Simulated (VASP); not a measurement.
# In2SeS (an interface model) in VASP: single point with PBEsol+D4

Aim: the single point of In2SeS (an interface model) with PBEsol+D4.

All numbers are computed with VASP 6.6.1; they aren't measurements. Logs are shortened: lines on timing, memory, paths and dates and some standing lists are left out, and cuts for length are marked.

## 1. The cell of the first run

The cell holds layers of an interface, 8 atoms: a = 3.893 Å, b = 3.893 Å, c = 28.760 Å, α = 90.00°, β = 90.00°, γ = 120.00°.

## 2. Single point, PBEsol+D4

File INCAR:

```
SYSTEM = In2SeS
PREC = Accurate ; ENCUT = 400
EDIFF = 1E-6 ; ISMEAR = 0
SIGMA = 0.04 ; LREAL = .FALSE.
LASPH = .TRUE. ; NELM = 120
ALGO = Normal ; ISIF = 2
LWAVE = .FALSE. ; LCHARG = .FALSE.
LDIPOL = .TRUE. ; IDIPOL = 3
DIPOL = 0.5 0.5 0.501 ; GGA = PS
IVDW = 13 ; NBANDS = 48
GGA_COMPAT = .FALSE. ; NELMDL = -8
```

File KPOINTS:

```
Automatic mesh
0
G
  12 12 1
  0 0 0
```

File POSCAR:

```
In2SeS
1.0
    3.8926127601      0.0000000000      0.0000000000
   -1.9463063801      3.3711015374      0.0000000000
    0.0000000000      0.0000000000     28.7600000000
Se In S
2 4 2
Direct
    0.6666666667      0.3333333333      0.2678261975
    0.6666666667      0.3333333333      0.4563560850
    0.3333333333      0.6666666667      0.3142481651
    0.3333333333      0.6666666667      0.4100627895
    0.3333333333      0.6666666667      0.5924992841
    0.3333333333      0.6666666667      0.6887953461
    0.0000000000      0.0000000000      0.5524462546
    0.0000000000      0.0000000000      0.7288924427
```

Potentials or basis: VASP PAW PBE potentials, release 64 (Se, In_d, S).

Run with:

```console
$ cat potpaw_PBE.64/Se/POTCAR potpaw_PBE.64/In_d/POTCAR potpaw_PBE.64/S/POTCAR > POTCAR
$ mpirun -np 1 vasp_std > vasp.out
```

OUTCAR:

```text
SYSTEM = In2SeS
   PREC = Accurate
   ENCUT = 400
   EDIFF = 1E-6
   ISMEAR = 0
   LREAL = .FALSE.
   LASPH = .TRUE.
   NELM = 120
   ISIF = 2
   GGA = PS
   IVDW = 13
   NELMDL = -8

 ion  position               nearest neighbor table
   1  0.667  0.333  0.268-   3 2.61   3 2.61   3 2.61
   2  0.667  0.333  0.456-   4 2.61   4 2.61   4 2.61
   3  0.333  0.667  0.314-   1 2.61   1 2.61   1 2.61   4 2.76
   4  0.333  0.667  0.410-   2 2.61   2 2.61   2 2.61   3 2.76
   5  0.333  0.667  0.592-   7 2.53   7 2.53   7 2.53   6 2.77
   6  0.333  0.667  0.689-   8 2.53   8 2.53   8 2.53   5 2.77
   7  0.000  0.000  0.552-   5 2.53   5 2.53   5 2.53
   8  0.000  0.000  0.729-   6 2.53   6 2.53   6 2.53

  LATTYP: Found a hexagonal cell.
 ALAT       =     3.8926127601
 C/A-ratio  =     7.3883537286

  Lattice vectors:

 A1 = (   3.8926127601,   0.0000000000,   0.0000000000)
 A2 = (  -1.9463063801,   3.3711015374,   0.0000000000)
 A3 = (   0.0000000000,   0.0000000000,  28.7600000000)

Analysis of symmetry for initial positions (statically):
=====================================================================
 Subroutine PRICEL returns:
 Original cell was already a primitive cell.

 Routine SETGRP: Setting up the symmetry group for a
 hexagonal supercell.

 Subroutine GETGRP returns: Found  6 space group operations
 (whereof  6 operations were pure point group operations)
 out of a pool of 24 trial point group operations.

The static configuration has the point symmetry C_3v.

Analysis of symmetry for dynamics (positions and initial velocities):
=====================================================================
 Subroutine PRICEL returns:
 Original cell was already a primitive cell.

 Routine SETGRP: Setting up the symmetry group for a
 hexagonal supercell.

 Subroutine GETGRP returns: Found  6 space group operations
 (whereof  6 operations were pure point group operations)
 out of a pool of 24 trial point group operations.

The dynamic configuration has the point symmetry C_3v.

 Subroutine INISYM returns: Found  6 space group operations
 (whereof  6 operations are pure point group operations),
 and found     1 'primitive' translations

----------------------------------------------------------------------------------------

                                     Primitive cell

  volume of cell :     377.4000

  direct lattice vectors                    reciprocal lattice vectors
     3.892612760  0.000000000  0.000000000     0.256896861  0.148319472  0.000000000
    -1.946306380  3.371101537  0.000000000     0.000000000  0.296638944  0.000000000
     0.000000000  0.000000000 28.760000000     0.000000000  0.000000000  0.034770515

  length of vectors
     3.892612760  3.892612760 28.760000000     0.296638944  0.296638944  0.034770515

  position of ions in fractional coordinates (direct lattice)
     0.666666667  0.333333333  0.267826197
     0.666666667  0.333333333  0.456356085
     0.333333333  0.666666667  0.314248165
     0.333333333  0.666666667  0.410062790
     0.333333333  0.666666667  0.592499284
     0.333333333  0.666666667  0.688795346
     0.000000000  0.000000000  0.552446255
     0.000000000  0.000000000  0.728892443

  ion indices of the primitive-cell ions
   primitive index   ion index
                 1           1
                 2           2
                 3           3
                 4           4
                 5           5
                 6           6
                 7           7
                 8           8

----------------------------------------------------------------------------------------

 KPOINTS: Automatic mesh

Automatic generation of k-mesh.
 Grid dimensions read from file:
 generate k-points for:   12   12    1

 Generating k-lattice:

  Cartesian coordinates                     Fractional coordinates (reciprocal lattice)
     0.021408072  0.012359956  0.000000000     0.083333333  0.000000000  0.000000000
     0.000000000  0.024719912  0.000000000     0.000000000  0.083333333  0.000000000
     0.000000000  0.000000000  0.034770515     0.000000000  0.000000000  1.000000000

  Length of vectors
     0.024719912  0.024719912  0.034770515

  Shift w.r.t. Gamma in fractional coordinates (k-lattice)
     0.000000000  0.000000000  0.000000000

 Subroutine IBZKPT returns following result:
 ===========================================

 Found     19 irreducible k-points:

 Following reciprocal coordinates:
            Coordinates               Weight
  0.000000  0.000000  0.000000      1.000000
  0.083333  0.000000  0.000000      6.000000
  0.166667 -0.000000  0.000000      6.000000
  0.250000  0.000000  0.000000      6.000000
  0.333333 -0.000000  0.000000      6.000000
  0.416667  0.000000  0.000000      6.000000
[... 11 lines left out ...]
  0.333333  0.250000  0.000000     12.000000
  0.333333  0.333333  0.000000      2.000000
   k-points           NKPTS =     19   k-points in BZ     NKDIM =     19   number of bands    NBANDS=     48
   number of dos      NEDOS =    301   number of ions     NIONS =      8
   total plane-waves  NPLWV = 150528
   dimension x,y,z NGX =    28 NGY =   28 NGZ =  192
   dimension x,y,z NGXF=    56 NGYF=   56 NGZF=  384
   ions per type =               2   4   2
   NGX,Y,Z   is equivalent  to a cutoff of  11.96, 11.96, 11.10 a.u.
   NGXF,Y,Z  is equivalent  to a cutoff of  23.92, 23.92, 22.20 a.u.
 SYSTEM =  In2SeS
   PREC   = accura    normal or accurate (medium, high low for compatibility)
   ISTART =      0    job   : 0-new  1-cont  2-samecut
   ICHARG =      2    charge: 1-file 2-atom 10-const
   ISPIN  =      1    spin polarized calculation?
   LNONCOLLINEAR =      F non collinear calculations
   LSORBIT =      F    spin-orbit coupling
   LASPH  =      T    aspherical Exc in radial PAW
   ENCUT  =  400.0 eV  29.40 Ry    5.42 a.u.   6.35  6.35 46.90*2*pi/ulx,y,z
   NELM   =    120;   NELMIN=  2; NELMDL= -8     # of ELM steps
   EDIFF  = 0.1E-05   stopping-criterion for ELM
   LREAL  =      F    real-space projection
   EDIFFG = 0.1E-04   stopping-criterion for IOM
   NSW    =      0    number of steps for IOM
   IBRION =     -1    ionic relax: 0-MD 1-quasi-New 2-CG
   NFREE  =      0    steps in history (QN), initial steepest desc. (CG)
   ISIF   =      2    stress and relaxation
   ISYM   =      2    0-nonsym 1-usesym 2-fastsym
   POTIM  = 0.5000    time-step for ionic-motion
   TEBEG  =    0.0;   TEEND  =   0.0 temperature during run
   PSTRESS=    0.0 pullay stress
   NELECT =      76.0000    total number of electrons
   NUPDOWN=      -1.0000    fix difference up-down
   EMIN   =  10.00;   EMAX   =-10.00  energy-range for DOS
   EFERMI =   0.00;   METHOD = LEGACY
   ISMEAR =     0;   SIGMA  =   0.04  broadening in eV -4-tet -1-fermi 0-gaus
   EFERMI_NEDOS =   21; number of points for ismear=-14 and -15
   IALGO  =     38    algorithm
   IMIX   =      4    mixing-type and parameters
     AMIX     =   0.40;   BMIX     =  1.00
     AMIX_MAG =   1.60;   BMIX_MAG =  1.00
  volume/ion in A,a.u.               =      47.18       318.35
  Fermi-wavevector in a.u.,A,eV,Ry     =   0.959575  1.813333 12.528018  0.920783
  Thomas-Fermi vector in A             =   2.088783
   LORBIT       =      0    0 simple, 1 ext, 2 COOP (PROOUT), +10 PAW based schemes
   GGA     = PS    functional components
   LHFCALC =     F    Hartree Fock is set to
   AEXX    =    0.0000 exact exchange contribution
   IVDW    =    13    specifies the selected vdW correction
   LEPSILON=     F    determine dielectric tensor
   LRPA    =     F    only Hartree local field effects (RPA)
 non-spin polarized calculation
 Gauss-broadening in eV      SIGMA  =   0.04
  energy-cutoff  :      400.00
  volume of cell :      377.40
 maximum number of plane-waves:      6903
 NGX is ok and might be reduce to    28
   NGX = 13   NGY = 13   NGZ = 93

 dipolmoment           0.000000      0.000000     -0.001987 electrons x Angstroem

 number of electron      75.9999988 magnetization

 dipolmoment           0.000000      0.000000      0.004447 electrons x Angstroem

 Free energy of the ion-electron system (eV)
  ---------------------------------------------------
  ext. energy  EPLUGINS =         0.00000000
  ---------------------------------------------------
  free energy    TOTEN  =       -32.30950608 eV

  energy without entropy =      -32.30950608  energy(sigma->0) =      -32.30950608

 E-fermi :   0.0642     XC(G=0):  -5.6250

 val. band max:       -0.1398474230   @ k =   0.0833   0.0000   0.0000
 cond. band min:       1.0320630130   @ k =   0.0000   0.0000   0.0000
 fundamental gap:      1.1719104360
 Fermi energy:         0.0642152860

 k-point     1 :       0.0000    0.0000    0.0000
  band No.  band energies     occupation
      1     -14.5883      2.00000
      2     -14.3691      2.00000
      3     -14.3691      2.00000
      4     -14.3314      2.00000
      5     -14.2841      2.00000
      6     -14.2841      2.00000
[... 40 lines left out ...]
     47       5.2894      0.00000
     48       5.3943      0.00000

 k-point     2 :       0.0833    0.0000    0.0000
  band No.  band energies     occupation
      1     -14.5903      2.00000
      2     -14.3977      2.00000
      3     -14.3663      2.00000
      4     -14.3355      2.00000
      5     -14.3309      2.00000
      6     -14.2775      2.00000
[... 40 lines left out ...]
     47       5.3589      0.00000
     48       5.4724      0.00000

 k-point     3 :       0.1667   -0.0000    0.0000
  band No.  band energies     occupation
      1     -14.6049      2.00000
      2     -14.4539      2.00000
      3     -14.4275      2.00000
      4     -14.3604      2.00000
      5     -14.3407      2.00000
      6     -14.2603      2.00000
[... 805 lines left out ...]
     47       5.5274      0.00000
     48       6.0433      0.00000

 k-point    19 :       0.3333    0.3333    0.0000
  band No.  band energies     occupation
      1     -14.7550      2.00000
      2     -14.6614      2.00000
      3     -14.5140      2.00000
      4     -14.4793      2.00000
      5     -14.4085      2.00000
      6     -14.3853      2.00000
[... 40 lines left out ...]
     47       5.8639      0.00000
     48       6.3537      0.00000

------------------------ aborting loop because EDIFF is reached ----------------------------------------

 vacuum level on the upper side and lower side of the slab       (xc-potential included)        -0.137        -0.182

  DFT-D4 for vdW energy calculation

  Edisp (eV):   -1.30209

  FORCE on cell =-STRESS in cart. coord.  units (eV):
  Direction    XX          YY          ZZ          XY          YZ          ZX
  --------------------------------------------------------------------------------------
  -------------------------------------------------------------------------------------
  Total       0.21443     0.21443    -0.02816    -0.00000     0.00000     0.00000
  in kB       0.91031     0.91031    -0.11955    -0.00000     0.00000     0.00000
  external pressure =        0.57 kB  Pullay stress =        0.00 kB

 VOLUME and BASIS-vectors are now :
 -----------------------------------------------------------------------------
  energy-cutoff  :      400.00
  volume of cell :      377.40
      direct lattice vectors                 reciprocal lattice vectors
     3.892612760  0.000000000  0.000000000     0.256896861  0.148319472  0.000000000
    -1.946306380  3.371101537  0.000000000     0.000000000  0.296638944  0.000000000
     0.000000000  0.000000000 28.760000000     0.000000000  0.000000000  0.034770515

 POSITION                                       TOTAL-FORCE (eV/Angst)
 -----------------------------------------------------------------------------------
      1.94631      1.12370      7.70268         0.000000     -0.000000     -0.020171
      1.94631      1.12370     13.12480         0.000000     -0.000000      0.017960
     -0.00000      2.24740      9.03778         0.000000     -0.000000      0.020457
     -0.00000      2.24740     11.79341        -0.000000     -0.000000     -0.021729
     -0.00000      2.24740     17.04028        -0.000000      0.000000      0.010634
     -0.00000      2.24740     19.80975         0.000000     -0.000000     -0.009681
      0.00000      0.00000     15.88835        -0.000000      0.000000     -0.005967
      0.00000      0.00000     20.96295         0.000000     -0.000000      0.008497
 -----------------------------------------------------------------------------------
    total drift:                                0.000001     -0.000000      0.000946

  FREE ENERGIE OF THE ION-ELECTRON SYSTEM (eV)
  ---------------------------------------------------
  free  energy   TOTEN  =       -33.6115994677 eV

  energy  without entropy=      -33.6115994677  energy(sigma->0) =      -33.61159947

 vacuum level on the upper side and lower side of the slab         5.590         5.553
```

Run time: 12 min. Hardware: 1 thread of Oxide Virtual Turin-like, shared host; peak memory 0.47 GiB.

Results:

- Free energy: -33.6116 eV
- Largest force: 0.022 eV/Å
- Band gap on the k mesh: 1.17 eV (least direct gap 1.24 eV)
- Dispersion energy per atom: -0.163 eV

Forces in eV/Å, atoms in the order of the input:
```
Se   0.000  0.000 -0.020
Se   0.000  0.000  0.018
In   0.000  0.000  0.020
In   0.000  0.000 -0.022
In   0.000  0.000  0.011
In   0.000  0.000 -0.010
S    0.000  0.000 -0.006
S    0.000  0.000  0.008
```

Levels at points of the mesh, in eV from the valence-band top:
```
           k point  band 35  band 36  band 37  band 38  band 39  band 40  band 41  band 42
(0.00, 0.00, 0.00)    -0.47    -0.38    -0.38    -0.07     1.17     2.05     2.58     3.01
(0.50, 0.00, 0.00)    -1.62    -1.43    -1.41    -1.10     1.72     1.89     2.27     2.57
```

Caveat: the PAW data sets were made with another functional, which shifts forces and pressure a little; spin-orbit coupling is left out, which moves the levels of the heavy elements.
